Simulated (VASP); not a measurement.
A run of VASP 6.6.1 is set up as follows.

File INCAR:

```
PREC = Accurate
ENCUT = 500
EDIFF = 1E-6
ISMEAR = 0
SIGMA = 0.1
LREAL = F
LASPH = T
NELM = 120
ALGO = Normal
ISIF = 2
LWAVE = F
LCHARG = T
GGA = PE
LELF = T
LVHAR = T
NBANDS = 20
GGA_COMPAT = F
```

The input KPOINTS:

```
Automatic mesh
0
Gamma
  6 6 4
```

The input POSCAR:

```
ZrICl
1.0
    4.7449116600      0.0000000000      0.0000000000
   -2.3724558300      4.1092140300      0.0000000000
    0.0000000000      0.0000000000      5.4158161900
Zr I Cl
1 1 1
Direct
    0.6666666700      0.3333333300      0.5000000000
    0.0000000000      0.0000000000      0.0000000000
    0.3333333300      0.6666666700      0.5000000000
```

Potentials or basis: VASP PAW PBE potentials, release 64 (Zr_sv, I, Cl).

Launch:

```bash
$ cat potpaw_PBE.64/Zr_sv/POTCAR potpaw_PBE.64/I/POTCAR potpaw_PBE.64/Cl/POTCAR > POTCAR
$ mpirun -np 1 vasp_std > vasp.out
```

**Question.** What does it give for the band gap on the k mesh?

**Answer.** Zero (bands 13 and 14 overlap by 0.43 eV).

**Question.** Estimate the pressure.

**Answer.** -6.9 GPa.

Stress tensor (GPa, compression positive):
```
-8.11  0.00  0.00
 0.00 -8.11  0.00
 0.00  0.00 -4.57
```

Caveat: the cell stands under tension; spin-orbit coupling is left out, which moves the levels of the heavy elements.

Timing: the PBE single point behind this (3 atoms in its input) took 37 s of wall time on one MPI rank of Intel Xeon 8481C. The host was shared with other jobs.
